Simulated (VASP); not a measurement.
# TePb (Fm-3m) in VASP: single point with PBE

Aim: the single point of TePb with PBE.

Program: VASP 6.6.1. These are calculated values, not measurements. Logs are shortened: lines on timing, memory, paths and dates and some standing lists are left out, and cuts for length are marked.

**1. The cell of the first run**

Symmetry: Fm-3m, No. 225, cubic system. Conventional cell: a = 6.570 Å, b = 6.570 Å, c = 6.570 Å, α = 90.00°, β = 90.00°, γ = 90.00°. Within 4.3 Å of Pb (site symmetry m-3m) lie 6 Te at 3.28 Å. Te (site symmetry m-3m) has 6 Pb at 3.28 Å within 4.3 Å.

**2. Single point, PBE**

Input file INCAR:

```
PREC = Accurate
ENCUT = 500
EDIFF = 1E-6
ISMEAR = 0
SIGMA = 0.02
LREAL = F
LASPH = T
NELM = 120
ALGO = Normal
ISIF = 2
LWAVE = F
LCHARG = T
GGA = PE
LELF = T
LVHAR = T
NBANDS = 17
GGA_COMPAT = F
```

Input file KPOINTS:

```
Automatic mesh
0
Gamma
  8 8 8
```

Input file POSCAR:

```
TePb
1.0
    0.0000000000      3.2849161319      3.2849161319
    3.2849161319      0.0000000000      3.2849161319
    3.2849161319      3.2849161319      0.0000000000
Pb Te
1 1
Direct
    0.0000000000      0.0000000000      0.0000000000
    0.5000000000      0.5000000000      0.5000000000
```

Potentials or basis: VASP PAW PBE potentials, release 64 (Pb_d, Te).

Started as:

```bash
$ cat potpaw_PBE.64/Pb_d/POTCAR potpaw_PBE.64/Te/POTCAR > POTCAR
$ mpirun -np 1 vasp_std > vasp.out
```

OUTCAR:

```text
PREC = Accurate
   ENCUT = 500
   EDIFF = 1E-6
   ISMEAR = 0
   LREAL = F
   LASPH = T
   NELM = 120
   ISIF = 2
   GGA = PE

 ion  position               nearest neighbor table
   1  0.000  0.000  0.000-   2 3.28   2 3.28   2 3.28   2 3.28   2 3.28   2 3.28
   2  0.500  0.500  0.500-   1 3.28   1 3.28   1 3.28   1 3.28   1 3.28   1 3.28

  LATTYP: Found a face centered cubic cell.
 ALAT       =     6.5698322638

  Lattice vectors:

 A1 = (   0.0000000000,   3.2849161319,   3.2849161319)
 A2 = (   3.2849161319,   0.0000000000,   3.2849161319)
 A3 = (   3.2849161319,   3.2849161319,   0.0000000000)

Analysis of symmetry for initial positions (statically):
=====================================================================
 Subroutine PRICEL returns:
 Original cell was already a primitive cell.

 Routine SETGRP: Setting up the symmetry group for a
 face centered cubic supercell.

 Subroutine GETGRP returns: Found 48 space group operations
 (whereof 48 operations were pure point group operations)
 out of a pool of 48 trial point group operations.

The static configuration has the point symmetry O_h .

Analysis of symmetry for dynamics (positions and initial velocities):
=====================================================================
 Subroutine PRICEL returns:
 Original cell was already a primitive cell.

 Routine SETGRP: Setting up the symmetry group for a
 face centered cubic supercell.

 Subroutine GETGRP returns: Found 48 space group operations
 (whereof 48 operations were pure point group operations)
 out of a pool of 48 trial point group operations.

The dynamic configuration has the point symmetry O_h .

 Subroutine INISYM returns: Found 48 space group operations
 (whereof 48 operations are pure point group operations),
 and found     1 'primitive' translations

----------------------------------------------------------------------------------------

                                     Primitive cell

  volume of cell :      70.8929

  direct lattice vectors                    reciprocal lattice vectors
     0.000000000  3.284916132  3.284916132    -0.152210888  0.152210888  0.152210888
     3.284916132  0.000000000  3.284916132     0.152210888 -0.152210888  0.152210888
     3.284916132  3.284916132  0.000000000     0.152210888  0.152210888 -0.152210888

  length of vectors
     4.645572945  4.645572945  4.645572945     0.263636991  0.263636991  0.263636991

  position of ions in fractional coordinates (direct lattice)
     0.000000000  0.000000000  0.000000000
     0.500000000  0.500000000  0.500000000

  ion indices of the primitive-cell ions
   primitive index   ion index
                 1           1
                 2           2

----------------------------------------------------------------------------------------

 KPOINTS: Automatic mesh

Automatic generation of k-mesh.
 Grid dimensions read from file:
 generate k-points for:    8    8    8

 Generating k-lattice:

  Cartesian coordinates                     Fractional coordinates (reciprocal lattice)
    -0.019026361  0.019026361  0.019026361     0.125000000  0.000000000  0.000000000
     0.019026361 -0.019026361  0.019026361     0.000000000  0.125000000  0.000000000
     0.019026361  0.019026361 -0.019026361     0.000000000  0.000000000  0.125000000

  Length of vectors
     0.032954624  0.032954624  0.032954624

  Shift w.r.t. Gamma in fractional coordinates (k-lattice)
     0.000000000  0.000000000  0.000000000

 Subroutine IBZKPT returns following result:
 ===========================================

 Found     29 irreducible k-points:

 Following reciprocal coordinates:
            Coordinates               Weight
  0.000000  0.000000  0.000000      1.000000
  0.125000  0.000000  0.000000      8.000000
  0.250000  0.000000  0.000000      8.000000
  0.375000  0.000000  0.000000      8.000000
  0.500000  0.000000  0.000000      4.000000
  0.125000  0.125000  0.000000      6.000000
[... 16 lines left out ...]
  0.500000  0.250000  0.125000     48.000000
 -0.375000  0.250000  0.125000     24.000000
 [... further k-points ...]
   k-points           NKPTS =     29   k-points in BZ     NKDIM =     29   number of bands    NBANDS=     17
   number of dos      NEDOS =    301   number of ions     NIONS =      2
   total plane-waves  NPLWV =  46656
   dimension x,y,z NGX =    36 NGY =   36 NGZ =   36
   dimension x,y,z NGXF=    72 NGYF=   72 NGZF=   72
   ions per type =               1   1
   NGX,Y,Z   is equivalent  to a cutoff of  12.88, 12.88, 12.88 a.u.
   NGXF,Y,Z  is equivalent  to a cutoff of  25.77, 25.77, 25.77 a.u.
 SYSTEM =  unknown system
   PREC   = accura    normal or accurate (medium, high low for compatibility)
   ISTART =      0    job   : 0-new  1-cont  2-samecut
   ICHARG =      2    charge: 1-file 2-atom 10-const
   ISPIN  =      1    spin polarized calculation?
   LNONCOLLINEAR =      F non collinear calculations
   LSORBIT =      F    spin-orbit coupling
   LASPH  =      T    aspherical Exc in radial PAW
   ENCUT  =  500.0 eV  36.75 Ry    6.06 a.u.   8.47  8.47  8.47*2*pi/ulx,y,z
   NELM   =    120;   NELMIN=  2; NELMDL= -5     # of ELM steps
   EDIFF  = 0.1E-05   stopping-criterion for ELM
   LREAL  =      F    real-space projection
   EDIFFG = 0.1E-04   stopping-criterion for IOM
   NSW    =      0    number of steps for IOM
   IBRION =     -1    ionic relax: 0-MD 1-quasi-New 2-CG
   NFREE  =      0    steps in history (QN), initial steepest desc. (CG)
   ISIF   =      2    stress and relaxation
   ISYM   =      2    0-nonsym 1-usesym 2-fastsym
   POTIM  = 0.5000    time-step for ionic-motion
   TEBEG  =    0.0;   TEEND  =   0.0 temperature during run
   PSTRESS=    0.0 pullay stress
   NELECT =      20.0000    total number of electrons
   NUPDOWN=      -1.0000    fix difference up-down
   EMIN   =  10.00;   EMAX   =-10.00  energy-range for DOS
   EFERMI =   0.00;   METHOD = LEGACY
   ISMEAR =     0;   SIGMA  =   0.02  broadening in eV -4-tet -1-fermi 0-gaus
   EFERMI_NEDOS =   21; number of points for ismear=-14 and -15
   IALGO  =     38    algorithm
   IMIX   =      4    mixing-type and parameters
     AMIX     =   0.40;   BMIX     =  1.00
     AMIX_MAG =   1.60;   BMIX_MAG =  1.00
  volume/ion in A,a.u.               =      35.45       239.20
  Fermi-wavevector in a.u.,A,eV,Ry     =   1.073702  2.029003 15.685294  1.152837
  Thomas-Fermi vector in A             =   2.209509
   LORBIT       =      0    0 simple, 1 ext, 2 COOP (PROOUT), +10 PAW based schemes
   GGA     = PE    functional components
   LHFCALC =     F    Hartree Fock is set to
   AEXX    =    0.0000 exact exchange contribution
   IVDW    =     0    specifies the selected vdW correction
   LEPSILON=     F    determine dielectric tensor
   LRPA    =     F    only Hartree local field effects (RPA)
 non-spin polarized calculation
 Gauss-broadening in eV      SIGMA  =   0.02
  energy-cutoff  :      500.00
  volume of cell :       70.89
 maximum number of plane-waves:      1826
 NGX is ok and might be reduce to    36

 number of electron      19.9999999 magnetization

 Free energy of the ion-electron system (eV)
  ---------------------------------------------------
  ext. energy  EPLUGINS =         0.00000000
  ---------------------------------------------------
  free energy    TOTEN  =        -7.52302329 eV

  energy without entropy =       -7.52302329  energy(sigma->0) =       -7.52302329

 E-fermi :   5.0854     XC(G=0):  -9.0785

 val. band max:        4.9916595491   @ k =   0.5000   0.0000   0.0000
 cond. band min:       5.8245875072   @ k =   0.5000   0.0000   0.0000
 fundamental gap:      0.8329279581
 Fermi energy:         5.0854480546

 k-point     1 :       0.0000    0.0000    0.0000
  band No.  band energies     occupation
      1     -11.6498      2.00000
      2     -11.6498      2.00000
      3     -11.6442      2.00000
      4     -11.6442      2.00000
      5     -11.6442      2.00000
      6      -6.6204      2.00000
[... 9 lines left out ...]
     16      10.9072      0.00000
     17      12.4015      0.00000

 k-point     2 :       0.1250    0.0000    0.0000
  band No.  band energies     occupation
      1     -11.6512      2.00000
      2     -11.6512      2.00000
      3     -11.6438      2.00000
      4     -11.6424      2.00000
      5     -11.6424      2.00000
      6      -6.4958      2.00000
[... 9 lines left out ...]
     16      11.1880      0.00000
     17      13.3266      0.00000

 k-point     3 :       0.2500    0.0000    0.0000
  band No.  band energies     occupation
      1     -11.6554      2.00000
      2     -11.6554      2.00000
      3     -11.6430      2.00000
      4     -11.6373      2.00000
      5     -11.6373      2.00000
      6      -6.1391      2.00000
[... 9 lines left out ...]
     16      11.9589      0.00000
     17      15.0741      0.00000

 k-point     4 :       0.3750    0.0000    0.0000
  band No.  band energies     occupation
      1     -11.6597      2.00000
      2     -11.6597      2.00000
      3     -11.6422      2.00000
      4     -11.6321      2.00000
      5     -11.6321      2.00000
      6      -5.6328      2.00000
[... 9 lines left out ...]
     16      13.1419      0.00000
     17      15.4981      0.00000
[... 343 lines left out ...]
      1     -11.6664      2.00000
      2     -11.6506      2.00000
      3     -11.6450      2.00000
      4     -11.6343      2.00000
      5     -11.6330      2.00000
      6      -5.8493      2.00000
[... 9 lines left out ...]
     16      13.5761      0.00000
     17      13.9735      0.00000

 k-point    23 :       0.5000    0.2500    0.1250
  band No.  band energies     occupation
      1     -11.6705      2.00000
      2     -11.6539      2.00000
      3     -11.6419      2.00000
      4     -11.6329      2.00000
      5     -11.6297      2.00000
      6      -5.4064      2.00000
[... 9 lines left out ...]
     16      13.8970      0.00000
     17      14.9262      0.00000

 k-point    24 :      -0.3750    0.2500    0.1250
  band No.  band energies     occupation
      1     -11.6718      2.00000
      2     -11.6557      2.00000
      3     -11.6389      2.00000
      4     -11.6344      2.00000
      5     -11.6280      2.00000
      6      -5.1494      2.00000
[... 9 lines left out ...]
     16      14.7759      0.00000
     17      15.0535      0.00000

 [... further k-points ...]

------------------------ aborting loop because EDIFF is reached ----------------------------------------

  FORCE on cell =-STRESS in cart. coord.  units (eV):
  Direction    XX          YY          ZZ          XY          YZ          ZX
  --------------------------------------------------------------------------------------
  -------------------------------------------------------------------------------------
  Total       -0.0261005     -0.0261005     -0.0261005      0.0000000     -0.0000000      0.0000000
  in kB       -0.5898693     -0.5898693     -0.5898693      0.0000000     -0.0000000      0.0000000
  external PRESSURE =      -0.5898693 kB  Pullay stress =       0.0000000 kB

 VOLUME and BASIS-vectors are now :
 -----------------------------------------------------------------------------
  energy-cutoff  :      500.00
  volume of cell :       70.89
      direct lattice vectors                 reciprocal lattice vectors
     0.000000000  3.284916132  3.284916132    -0.152210888  0.152210888  0.152210888
     3.284916132  0.000000000  3.284916132     0.152210888 -0.152210888  0.152210888
     3.284916132  3.284916132  0.000000000     0.152210888  0.152210888 -0.152210888

 POSITION                                       TOTAL-FORCE (eV/Angst)
 -----------------------------------------------------------------------------------
      0.00000      0.00000      0.00000         0.000000      0.000000      0.000000
      3.28492      3.28492      3.28492         0.000000      0.000000     -0.000000
 -----------------------------------------------------------------------------------
    total drift:                               -0.000000      0.000000      0.000000

  FREE ENERGIE OF THE ION-ELECTRON SYSTEM (eV)
  ---------------------------------------------------
  free  energy   TOTEN  =        -7.5230232896 eV

  energy  without entropy=       -7.5230232896  energy(sigma->0) =       -7.52302329
```

Wall time 44 s (1 thread of Intel Xeon (Emerald Rapids), shared host); peak memory 0.21 GiB.

Results:

```
Free energy            : -7.5230 eV
Pressure               : -0.1 GPa
Band gap on the k mesh : 0.83 eV
```

Levels at points of the mesh, in eV from the valence-band top:
```
           k point  band 8  band 9  band 10  band 11  band 12  band 13
(0.00, 0.00, 0.00)   -1.15   -1.15    -1.15     4.03     4.03     4.03
(0.50, 0.00, 0.00)   -0.73   -0.73     0.00     0.83     1.40     1.40
(0.50, 0.50, 0.00)   -4.11   -2.51    -2.51     3.51     5.30     5.30
```

Caveat: spin-orbit coupling is left out, which moves the levels of the heavy elements. A k mesh can miss the band edges.
